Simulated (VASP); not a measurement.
Set up this calculation in VASP 6.6.1, as the native input.

```yaml
Task: single point
Functional: PBE
Potentials_or_basis: VASP PAW PBE potentials, release 64 (Ba_sv, F, Li_sv)
Cutoff: 520 eV
k_mesh: 3 × 3 × 4
Occupations: gaussian, width 0.02 eV
Spin: no spin polarisation
Dipole_correction: no
Further_INCAR_settings: LREAL = Auto; ALGO = Normal; EDIFF = 1e-06; NBANDS = 61
```

The structure of BaLi7F9 lies in POSCAR:

```
BaLi7F9
1.0
    6.7156490000     -0.1219470000     -0.4663580000
   -0.1152270000      5.8243560000     -0.0611500000
   -0.4679200000     -0.0608880000      5.4221780000
Ba F Li
1 9 7
Direct
    0.7800062363      0.0315742205      0.6535301470
    0.6610394216      0.6062764803      0.4146358914
    0.0177866431      0.3817423395      0.5109385641
    0.2545045533      0.5612652103      0.1740342468
    0.8581178882      0.6376787188      0.9273402682
    0.4339624965      0.8049156704      0.7497648503
    0.4322520739      0.0989264086      0.3075090577
    0.5324709399      0.2907160816      0.8809112533
    0.0946624736      0.1601989023      0.9591552191
    0.0518595492      0.9023292209      0.4072996730
    0.1515128640      0.2011010350      0.3078520551
    0.9277172060      0.6179081359      0.2842648529
    0.6044161717      0.5605457787      0.7476199241
    0.4916788002      0.4143758257      0.1938200811
    0.0923690397      0.4810438839      0.8605272762
    0.3513475177      0.0423068906      0.9417865909
    0.3137304521      0.8015890052      0.4089445208
```

These files were run (other wordings do the same):

INCAR

```
SYSTEM = BaLi7F9
  ALGO = Normal
  EDIFF = 1E-6
  ENCUT = 520
  GGA = PE
  ISIF = 2
  ISMEAR = 0
  LASPH = .TRUE.
  LCHARG = .FALSE.
  LREAL = Auto
  LWAVE = .FALSE.
  NBANDS = 61
  NELM = 100
  PREC = Accurate
  SIGMA = 0.02
```

KPOINTS

```
k-points
0
G
  3 3 4
  0 0 0
```

Potentials or basis: VASP PAW PBE potentials, release 64 (Ba_sv, F, Li_sv).

Run with:

```console
$ cat potpaw_PBE.64/Ba_sv/POTCAR potpaw_PBE.64/F/POTCAR potpaw_PBE.64/Li_sv/POTCAR > POTCAR
$ mpirun -np 1 vasp_std > vasp.out
```

It gave:

The largest force is 0.107 eV/Å and the band gap on the k mesh is 6.52 eV.

Caveat: spin-orbit coupling is left out, which moves the levels of the heavy elements.

Run time: 12 min on 1 thread of Intel Xeon 8259CL, with other jobs on the host, peak memory 0.39 GiB.
